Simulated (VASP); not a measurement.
# GaAs (F-43m) in VASP: notebook, part 2 of 2

VASP 6.6.1.

## 4. Single point, r2SCAN

Input file POSCAR:

```
GaAs
1.0
    0.0000000000      2.8330850947      2.8330850947
    2.8330850947      0.0000000000      2.8330850947
    2.8330850947      2.8330850947      0.0000000000
Ga As
1 1
Direct
    0.0000000000      0.0000000000      0.0000000000
    0.2500000000      0.2500000000      0.2500000000
```

Input file INCAR.step1:

```
ALGO = Normal ; EDIFF = 1E-5
ENCUT = 550 ; GGA = PE
GGA_COMPAT = False ; ISMEAR = 0
LASPH = True ; LCHARG = False
LREAL = False ; LWAVE = True
NBANDS = 16 ; NELM = 120
PREC = Accurate ; SIGMA = 0.01
```

Input file INCAR.step2:

```
ALGO = Normal ; EDIFF = 1E-6
ENCUT = 550 ; GGA_COMPAT = False
ISIF = 2 ; ISMEAR = 0
ISTART = 1 ; LASPH = True
LCHARG = False ; LMIXTAU = True
LREAL = False ; LWAVE = False
METAGGA = R2SCAN ; NBANDS = 16
NELM = 120 ; PREC = Accurate
SIGMA = 0.01
```

Input file KPOINTS:

```
k-points
0
Gamma
  4 4 4
```

Potentials or basis: VASP PAW PBE potentials, release 64 (Ga_d, As).

On the command line:

```
> cat potpaw_PBE.64/Ga_d/POTCAR potpaw_PBE.64/As/POTCAR > POTCAR
> cp INCAR.step1 INCAR
> mpirun -np 1 vasp_std > vasp.out
> cp INCAR.step2 INCAR
> mpirun -np 1 vasp_std > vasp.out
```

OUTCAR:

```text
EDIFF = 1E-6
   ENCUT = 550
   ISIF = 2
   ISMEAR = 0
   ISTART = 1
   LASPH = True
   LREAL = False
   METAGGA = R2SCAN
   NELM = 120
   PREC = Accurate

 ion  position               nearest neighbor table
   1  0.000  0.000  0.000-   2 2.45   2 2.45   2 2.45   2 2.45
   2  0.250  0.250  0.250-   1 2.45   1 2.45   1 2.45   1 2.45

  LATTYP: Found a face centered cubic cell.
 ALAT       =     5.6661701894

  Lattice vectors:

 A1 = (   0.0000000000,   2.8330850947,   2.8330850947)
 A2 = (   2.8330850947,   0.0000000000,   2.8330850947)
 A3 = (   2.8330850947,   2.8330850947,   0.0000000000)

Analysis of symmetry for initial positions (statically):
=====================================================================
 Subroutine PRICEL returns:
 Original cell was already a primitive cell.

 Routine SETGRP: Setting up the symmetry group for a
 face centered cubic supercell.

 Subroutine GETGRP returns: Found 24 space group operations
 (whereof 24 operations were pure point group operations)
 out of a pool of 48 trial point group operations.

The static configuration has the point symmetry T_d .

Analysis of symmetry for dynamics (positions and initial velocities):
=====================================================================
 Subroutine PRICEL returns:
 Original cell was already a primitive cell.

 Routine SETGRP: Setting up the symmetry group for a
 face centered cubic supercell.

 Subroutine GETGRP returns: Found 24 space group operations
 (whereof 24 operations were pure point group operations)
 out of a pool of 48 trial point group operations.

The dynamic configuration has the point symmetry T_d .

 Subroutine INISYM returns: Found 24 space group operations
 (whereof 24 operations are pure point group operations),
 and found     1 'primitive' translations

----------------------------------------------------------------------------------------

                                     Primitive cell

  volume of cell :      45.4788

  direct lattice vectors                    reciprocal lattice vectors
     0.000000000  2.833085095  2.833085095    -0.176486051  0.176486051  0.176486051
     2.833085095  0.000000000  2.833085095     0.176486051 -0.176486051  0.176486051
     2.833085095  2.833085095  0.000000000     0.176486051  0.176486051 -0.176486051

  length of vectors
     4.006587364  4.006587364  4.006587364     0.305682807  0.305682807  0.305682807

  position of ions in fractional coordinates (direct lattice)
     0.000000000  0.000000000  0.000000000
     0.250000000  0.250000000  0.250000000

  ion indices of the primitive-cell ions
   primitive index   ion index
                 1           1
                 2           2

----------------------------------------------------------------------------------------

 KPOINTS: k-points

Automatic generation of k-mesh.
 Grid dimensions read from file:
 generate k-points for:    4    4    4

 Generating k-lattice:

  Cartesian coordinates                     Fractional coordinates (reciprocal lattice)
    -0.044121513  0.044121513  0.044121513     0.250000000  0.000000000  0.000000000
     0.044121513 -0.044121513  0.044121513     0.000000000  0.250000000  0.000000000
     0.044121513  0.044121513 -0.044121513     0.000000000  0.000000000  0.250000000

  Length of vectors
     0.076420702  0.076420702  0.076420702

  Shift w.r.t. Gamma in fractional coordinates (k-lattice)
     0.000000000  0.000000000  0.000000000

 Subroutine IBZKPT returns following result:
 ===========================================

 Found      8 irreducible k-points:

 Following reciprocal coordinates:
            Coordinates               Weight
  0.000000  0.000000  0.000000      1.000000
  0.250000  0.000000  0.000000      8.000000
  0.500000  0.000000  0.000000      4.000000
  0.250000  0.250000  0.000000      6.000000
  0.500000  0.250000  0.000000     24.000000
 -0.250000  0.250000  0.000000     12.000000
  0.500000  0.500000  0.000000      3.000000
 -0.250000  0.500000  0.250000      6.000000
   k-points           NKPTS =      8   k-points in BZ     NKDIM =      8   number of bands    NBANDS=     16
   number of dos      NEDOS =    301   number of ions     NIONS =      2
   total plane-waves  NPLWV =  32768
   dimension x,y,z NGX =    32 NGY =   32 NGZ =   32
   dimension x,y,z NGXF=    64 NGYF=   64 NGZF=   64
   ions per type =               1   1
   NGX,Y,Z   is equivalent  to a cutoff of  13.28, 13.28, 13.28 a.u.
   NGXF,Y,Z  is equivalent  to a cutoff of  26.56, 26.56, 26.56 a.u.
 SYSTEM =  unknown system
   PREC   = accura    normal or accurate (medium, high low for compatibility)
   ISTART =      1    job   : 0-new  1-cont  2-samecut
   ICHARG =      0    charge: 1-file 2-atom 10-const
   ISPIN  =      1    spin polarized calculation?
   LNONCOLLINEAR =      F non collinear calculations
   LSORBIT =      F    spin-orbit coupling
   LASPH  =      T    aspherical Exc in radial PAW
   ENCUT  =  550.0 eV  40.42 Ry    6.36 a.u.   7.66  7.66  7.66*2*pi/ulx,y,z
   NELM   =    120;   NELMIN=  2; NELMDL=  0     # of ELM steps
   EDIFF  = 0.1E-05   stopping-criterion for ELM
   LREAL  =      F    real-space projection
   EDIFFG = 0.1E-04   stopping-criterion for IOM
   NSW    =      0    number of steps for IOM
   IBRION =     -1    ionic relax: 0-MD 1-quasi-New 2-CG
   NFREE  =      0    steps in history (QN), initial steepest desc. (CG)
   ISIF   =      2    stress and relaxation
   ISYM   =      2    0-nonsym 1-usesym 2-fastsym
   POTIM  = 0.5000    time-step for ionic-motion
   TEBEG  =    0.0;   TEEND  =   0.0 temperature during run
   PSTRESS=    0.0 pullay stress
   NELECT =      18.0000    total number of electrons
   NUPDOWN=      -1.0000    fix difference up-down
   EMIN   =  10.00;   EMAX   =-10.00  energy-range for DOS
   EFERMI =   0.00;   METHOD = LEGACY
   ISMEAR =     0;   SIGMA  =   0.01  broadening in eV -4-tet -1-fermi 0-gaus
   EFERMI_NEDOS =   21; number of points for ismear=-14 and -15
   IALGO  =     38    algorithm
   IMIX   =      4    mixing-type and parameters
     AMIX     =   0.40;   BMIX     =  1.00
     AMIX_MAG =   1.60;   BMIX_MAG =  1.00
  volume/ion in A,a.u.               =      22.74       153.45
  Fermi-wavevector in a.u.,A,eV,Ry     =   1.201977  2.271407 19.656990  1.444748
  Thomas-Fermi vector in A             =   2.337771
   LORBIT       =      0    0 simple, 1 ext, 2 COOP (PROOUT), +10 PAW based schemes
   METAGGA = R2SCAN    functional components
   LHFCALC =     F    Hartree Fock is set to
   AEXX    =    0.0000 exact exchange contribution
   IVDW    =     0    specifies the selected vdW correction
   LEPSILON=     F    determine dielectric tensor
   LRPA    =     F    only Hartree local field effects (RPA)
 non-spin polarized calculation
 Gauss-broadening in eV      SIGMA  =   0.01
  energy-cutoff  :      550.00
  volume of cell :       45.48
 maximum number of plane-waves:      1363
 NGX is ok and might be reduce to    32
   NGX = 15   NGY = 15   NGZ = 15

 number of electron      18.0000010 magnetization

 Free energy of the ion-electron system (eV)
  ---------------------------------------------------
  ext. energy  EPLUGINS =         0.00000000
  ---------------------------------------------------
  free energy    TOTEN  =       -26.89492337 eV

  energy without entropy =      -26.89492337  energy(sigma->0) =      -26.89492337

 E-fermi :   3.7092     XC(G=0): -10.2046

 val. band max:        3.6584017461   @ k =   0.0000   0.0000   0.0000
 cond. band min:       4.5959005602   @ k =   0.0000   0.0000   0.0000
 fundamental gap:      0.9374988141
 Fermi energy:         3.7091518502

 k-point     1 :       0.0000    0.0000    0.0000
  band No.  band energies     occupation
      1     -11.6180      2.00000
      2     -11.6180      2.00000
      3     -11.6180      2.00000
      4     -11.5308      2.00000
      5     -11.5308      2.00000
      6      -9.5006      2.00000
[... 8 lines left out ...]
     15      14.2485      0.00000
     16      14.2485      0.00000
[... 115 lines left out ...]
 k-point     8 :      -0.2500    0.5000    0.2500
  band No.  band energies     occupation
      1     -11.7217      2.00000
      2     -11.5847      2.00000
      3     -11.5709      2.00000
      4     -11.5422      2.00000
      5     -11.5264      2.00000
      6      -6.8351      2.00000
[... 8 lines left out ...]
     15      16.4491      0.00000
     16      17.7474      0.00000

------------------------ aborting loop because EDIFF is reached ----------------------------------------

  FORCE on cell =-STRESS in cart. coord.  units (eV):
  Direction    XX          YY          ZZ          XY          YZ          ZX
  --------------------------------------------------------------------------------------
  -------------------------------------------------------------------------------------
  Total        0.1065037      0.1065037      0.1065037      0.0000000      0.0000000     -0.0000000
  in kB        3.7520308      3.7520308      3.7520308      0.0000000      0.0000000     -0.0000000
  external PRESSURE =       3.7520308 kB  Pullay stress =       0.0000000 kB

 VOLUME and BASIS-vectors are now :
 -----------------------------------------------------------------------------
  energy-cutoff  :      550.00
  volume of cell :       45.48
      direct lattice vectors                 reciprocal lattice vectors
     0.000000000  2.833085095  2.833085095    -0.176486051  0.176486051  0.176486051
     2.833085095  0.000000000  2.833085095     0.176486051 -0.176486051  0.176486051
     2.833085095  2.833085095  0.000000000     0.176486051  0.176486051 -0.176486051

 POSITION                                       TOTAL-FORCE (eV/Angst)
 -----------------------------------------------------------------------------------
      0.00000      0.00000      0.00000         0.000000      0.000000      0.000000
      1.41654      1.41654      1.41654        -0.000000     -0.000000     -0.000000
 -----------------------------------------------------------------------------------
    total drift:                               -0.000000     -0.000000     -0.000000

  FREE ENERGIE OF THE ION-ELECTRON SYSTEM (eV)
  ---------------------------------------------------
  free  energy   TOTEN  =       -26.8949233746 eV

  energy  without entropy=      -26.8949233746  energy(sigma->0) =      -26.89492337
```

Wall time 39 s (1 thread of Intel Xeon 6975P-C, shared host); peak memory 0.18 GiB.

What came out:

- Free energy: -26.8949 eV
- Pressure: 0.4 GPa
- Band gap on the k mesh: 0.94 eV, direct

Caveat: the k points lie up to 0.48 Å⁻¹ apart; the PAW data sets were made with another functional, which shifts forces and pressure a little. A k mesh can miss the band edges.

## 5. Single point, PBE

Input file INCAR:

```
SYSTEM = GaAs
ALGO = Normal
EDIFF = 1E-6
ENCUT = 500
GGA = PE
GGA_COMPAT = .FALSE.
ISIF = 2
ISMEAR = 0
LASPH = .TRUE.
LCHARG = .FALSE.
LREAL = .FALSE.
LWAVE = .FALSE.
NBANDS = 16
NELM = 120
PREC = Accurate
SIGMA = 0.01
```

Input file KPOINTS:

```
k-points
0
G
  6 6 6
  0 0 0
```

POSCAR is that of step 4.

Potentials or basis: VASP PAW PBE potentials, release 64 (Ga_d, As).

On the command line:

```
> cat potpaw_PBE.64/Ga_d/POTCAR potpaw_PBE.64/As/POTCAR > POTCAR
> mpirun -np 1 vasp_std > vasp.out
```

OUTCAR:

```text
SYSTEM = GaAs
   EDIFF = 1E-6
   ENCUT = 500
   GGA = PE
   ISIF = 2
   ISMEAR = 0
   LASPH = .TRUE.
   LREAL = .FALSE.
   NELM = 120
   PREC = Accurate

 ion  position               nearest neighbor table
   1  0.000  0.000  0.000-   2 2.45   2 2.45   2 2.45   2 2.45
   2  0.250  0.250  0.250-   1 2.45   1 2.45   1 2.45   1 2.45

  LATTYP: Found a face centered cubic cell.
 ALAT       =     5.6661701894

  Lattice vectors:

 A1 = (   0.0000000000,   2.8330850947,   2.8330850947)
 A2 = (   2.8330850947,   0.0000000000,   2.8330850947)
 A3 = (   2.8330850947,   2.8330850947,   0.0000000000)

Analysis of symmetry for initial positions (statically):
=====================================================================
 Subroutine PRICEL returns:
 Original cell was already a primitive cell.

 Routine SETGRP: Setting up the symmetry group for a
 face centered cubic supercell.

 Subroutine GETGRP returns: Found 24 space group operations
 (whereof 24 operations were pure point group operations)
 out of a pool of 48 trial point group operations.

The static configuration has the point symmetry T_d .

Analysis of symmetry for dynamics (positions and initial velocities):
[... 152 lines left out ...]

 val. band max:        3.8786062418   @ k =   0.0000   0.0000   0.0000
 cond. band min:       4.3466983472   @ k =   0.0000   0.0000   0.0000
 fundamental gap:      0.4680921054
 Fermi energy:         3.9828734096

 k-point     1 :       0.0000    0.0000    0.0000
  band No.  band energies     occupation
      1     -10.9287      2.00000
      2     -10.9287      2.00000
      3     -10.9287      2.00000
      4     -10.8514      2.00000
      5     -10.8514      2.00000
      6      -8.8001      2.00000
[... 281 lines left out ...]
      3     -10.8847      2.00000
      4     -10.8659      2.00000
      5     -10.8444      2.00000
      6      -6.2799      2.00000
[... 8 lines left out ...]
     15      16.0415      0.00000
     16      17.1676      0.00000

------------------------ aborting loop because EDIFF is reached ----------------------------------------

  FORCE on cell =-STRESS in cart. coord.  units (eV):
  Direction    XX          YY          ZZ          XY          YZ          ZX
  --------------------------------------------------------------------------------------
  -------------------------------------------------------------------------------------
  Total        0.8307510      0.8307510      0.8307510      0.0000000      0.0000000     -0.0000000
  in kB       29.2666235     29.2666235     29.2666235      0.0000000      0.0000000     -0.0000000
  external PRESSURE =      29.2666235 kB  Pullay stress =       0.0000000 kB

 VOLUME and BASIS-vectors are now :
 -----------------------------------------------------------------------------
  energy-cutoff  :      500.00
  volume of cell :       45.48
      direct lattice vectors                 reciprocal lattice vectors
     0.000000000  2.833085095  2.833085095    -0.176486051  0.176486051  0.176486051
     2.833085095  0.000000000  2.833085095     0.176486051 -0.176486051  0.176486051
     2.833085095  2.833085095  0.000000000     0.176486051  0.176486051 -0.176486051

 POSITION                                       TOTAL-FORCE (eV/Angst)
 -----------------------------------------------------------------------------------
      0.00000      0.00000      0.00000        -0.000000     -0.000000     -0.000000
      1.41654      1.41654      1.41654         0.000000      0.000000      0.000000
 -----------------------------------------------------------------------------------
    total drift:                               -0.000000     -0.000000      0.000000

  FREE ENERGIE OF THE ION-ELECTRON SYSTEM (eV)
  ---------------------------------------------------
  free  energy   TOTEN  =        -8.2328956455 eV

  energy  without entropy=       -8.2328956455  energy(sigma->0) =       -8.23289565
```

It took 16 s on 1 thread of Intel Xeon 6975P-C, shared host; peak memory 0.17 GiB.

Results:

```
Free energy            : -8.2329 eV
Pressure               : 2.9 GPa
Band gap on the k mesh : 0.47 eV, direct
```

## 6. The runs side by side

| level | potentials or basis | k mesh | cutoff (eV) | gap on the mesh (eV) | pressure (GPa) |
| --- | --- | --- | --- | --- | --- |
| PBE | VASP PAW PBE potentials, release 64 (Ga_d, As) | 4 × 4 × 4 | 500 | 0.46 | 3.2 |
| LDA | VASP PAW LDA potentials, release 64 (Ga_d, As) | 4 × 4 × 4 | 500 | 0.26 | -1.8 |
| r2SCAN | VASP PAW PBE potentials, release 64 (Ga_d, As) | 4 × 4 × 4 | 550 | 0.94 | 0.4 |
| PBE | VASP PAW PBE potentials, release 64 (Ga_d, As) | 6 × 6 × 6 | 500 | 0.47 | 2.9 |

Alike in all rows: task single point; no spin polarisation; cell as given; smearing gaussian 0.01 eV.

Caveats: some runs use coarse meshes; the PAW data sets were made with another functional, which shifts forces and pressure a little (some runs).

Absolute energies hang on the potentials; compare differences alone.
